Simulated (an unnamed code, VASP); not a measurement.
**Si3C2: VASP beside the unnamed code**

```
Si C
1.0
     2.70402    0.00000    0.00000
    -1.35201    2.34175    0.00000
     0.00000    0.00000   22.49358
Si C
6 4
Cartesian
  0.0000 1.5612 5.6234
  0.0000 1.5612 14.6208
  0.0000 1.5612 19.1195
  1.3520 0.7806 3.3740
  1.3520 0.7806 7.8728
  1.3520 0.7806 16.8702
  0.0000 1.5612 1.1247
  0.0000 1.5612 10.1221
  1.3520 0.7806 12.3715
  1.3520 0.7806 21.3689
```

Alike in both runs: task relaxation of cell and atoms; functional PBE; k mesh 6 × 6 × 1; occupations gaussian, width 0.1 eV; no spin polarisation.

|  | VASP | unnamed code |
| --- | --- | --- |
| version | VASP 6.6.1 | unnamed code |
| potentials or method | VASP PAW PBE potentials, release 64 (Si, C) | scalar-relativistic, plane waves, PAW |
| plane-wave cutoff (eV) | 600 | 420 |
| valence electrons in the cell | 40 | 40 |

```csv
,VASP,unnamed code,unnamed code less VASP
"gap on the k mesh at the Fermi level, each at its own relaxed structure (eV)",none,none,-
relaxed volume (Å³/atom),13.66,13.62,-0.039
relaxed length of the cell vector where the two differ most in proportion (Å),16.428,16.382,-0.0463
```

A gap of «none» marks a metal or a gap that the smearing closes.

The k mesh is coarse, so the values compare programs but aren't converged.

How long it took:

- unnamed code: 58 s of wall time on 1 thread of an Intel Xeon at 2.7 GHz, started by `dft run input.yaml --threads 1 --pin off --max-ram 2560MiB --backend cpu --events-out ev --progress --plain --runs-dir out`.

Each time is that of a single run on a host shared with other jobs, which can slow it. The unnamed code's time covers its whole relaxation, of 18 steps. The unnamed code was a development build. These times show the scale of the cost.
